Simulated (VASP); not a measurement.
Runs of VASP 6.6.1 on CoSi2. The structure is that of space group I4/mmm (No. 139), or close to it. The cells are those of the table. 

```csv
cell,gap on the mesh (eV),pressure (GPa)
"a = 3.799, b = 3.799, c = 5.153 Å, 6 atoms",none,1.8
"a = 3.799, b = 3.799, c = 5.073 Å, 6 atoms",none,(a)
"a = 3.785, b = 3.785, c = 5.153 Å, 6 atoms",none,3.4
"a = 3.821, b = 3.821, c = 5.073 Å, 6 atoms",none,2.8
```

Alike in all rows: task single point; level PBEsol; potentials or basis VASP PAW PBE potentials, release 64 (Co, Si); no spin polarisation; k mesh 10 × 10 × 8; cutoff (eV) 520; smearing gaussian 0.1 eV.

Problem. Fill in the values left out.

Solution. (a) 5.2.

Caveats: the PAW data sets were made with another functional, which shifts forces and pressure a little; the run has no spin polarisation; the stress differs along the axes, from 0 to 5 GPa (at least some runs); the stress differs along the axes, from 3 to 10 GPa (at least some runs); the cell stands under pressure (at least some runs); the stress differs along the axes, from 0 to 8 GPa (at least some runs).

A gap of «none» marks levels without a gap at the run's occupations.

Cost: 4 timed runs behind this (PBEsol single point; inputs of 6 atoms) needed 4.4 to 5.8 min of wall time each, on one MPI rank of Intel Xeon 8259CL. Launch command: `mpirun -np 1 vasp_std > vasp.out`. The hosts were shared with other jobs, which can slow a run.
